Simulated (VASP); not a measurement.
## Fe2Ge: single point with PBEsol

Crystal: Fe2Ge.

```
Ge Fe
1.0
     4.21843    0.00000    0.00000
    -2.10921    3.65326    0.00000
     0.00000    0.00000    2.66103
Ge Fe
1 2
Direct
  0.00000 0.00000 0.00000
  0.33333 0.66667 0.50000
  0.66667 0.33333 0.50000
```

```json
{
 "Program": "VASP 6.6.1",
 "Task": "single point",
 "Functional": "PBEsol",
 "Potentials or basis": "VASP PAW PBE potentials, release 64 (Ge_d, Fe)",
 "Cutoff": "520 eV",
 "k mesh": "7 × 7 × 10",
 "Occupations": "fermi-dirac, width 0.05 eV",
 "Spin": "collinear spin, ferromagnetic start",
 "Starting moments": "[0.0, 3.0, 3.0] μB"
}
```

| Item | Value |
| --- | --- |
| Pressure | -10.9 GPa |
| Net moment | 5.21 μB per cell |
| Site moments | Ge +0.01; Fe +2.55 μB |
| Valence electrons inside the program's atomic spheres | Ge 12.31; Fe 7.11 |

Stress tensor (GPa, compression positive):
```
-11.02   0.00   0.00
  0.00 -11.02   0.00
  0.00   0.00 -10.58
```

Levels at points of the mesh, in eV from the Fermi level:
Spin up:
```
           k point  band 16  band 17  band 18  band 19  band 20  band 21
(0.00, 0.00, 0.00)    -1.58    -0.01     1.85     1.85     2.70     2.70
(0.00, 0.00, 0.50)    -0.69    -0.49     3.45     3.45     4.24     5.71
```
Spin down:
```csv
k point,band 8,band 9,band 10,band 11,band 12,band 13,band 14,band 15,band 16,band 17
"(0.00, 0.00, 0.00)",-3.70,-2.39,-1.22,-1.07,-1.07,0.50,0.50,0.63,1.43,1.43
"(0.00, 0.00, 0.50)",-1.80,-1.80,-1.02,-1.02,-0.73,-0.73,-0.28,-0.28,1.12,1.81
```

It took 2.3 min on 1 thread of Intel Xeon 8259CL, with other jobs on the host, peak memory 0.22 GiB.

Caveat: the cell stands under tension; the PAW data sets were made with another functional, which shifts forces and pressure a little.
